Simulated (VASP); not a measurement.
Crystal: BP.

```
B P
1.0
     0.00000    2.26900    2.26900
     2.26900    0.00000    2.26900
     2.26900    2.26900    0.00000
B P
1 1
Direct
  0.00000 0.00000 0.00000
  0.25000 0.25000 0.25000
```

Base run:

| Property | Result |
| --- | --- |
| Program | VASP 6.6.1 |
| Functional | PBE |
| Potentials or basis | VASP PAW PBE potentials, release 64 (B, P) |
| Cutoff | 420 eV |
| k mesh | 16 × 16 × 16 |
| Occupations | fermi-dirac, width 0.02 eV |
| Spin | no spin polarisation |

Its results: band gap on the k mesh 1.25 eV (least direct gap 3.40 eV); pressure 0.9 GPa.

Question: After a change of settings the same cell gave: band gap on the k mesh 1.14 eV (least direct gap 3.36 eV); pressure -1.8 GPa. Which change was it?
A. functional from PBE to PBEsol
B. functional from PBE to LDA; potentials or basis from VASP PAW PBE potentials, release 64 (B, P) to VASP PAW LDA potentials, release 64 (B, P)
C. functional from PBE to r2SCAN; cutoff from 420 eV to 460 eV

Answer: A.

PBEsol binds more tightly than PBE, so the same cell stands under less pressure.

Caveats: the PAW data sets were made with another functional, which shifts forces and pressure a little (at least some runs).

Timing: 4 timed runs behind this (inputs of 2 atoms) needed 15 to 86 s of wall time each, on one MPI rank of Intel Xeon Platinum 8259CL (Skylake/Cascade Lake). Launch command: `mpirun -np 1 vasp_std > vasp.out`. The hosts were shared with other jobs.
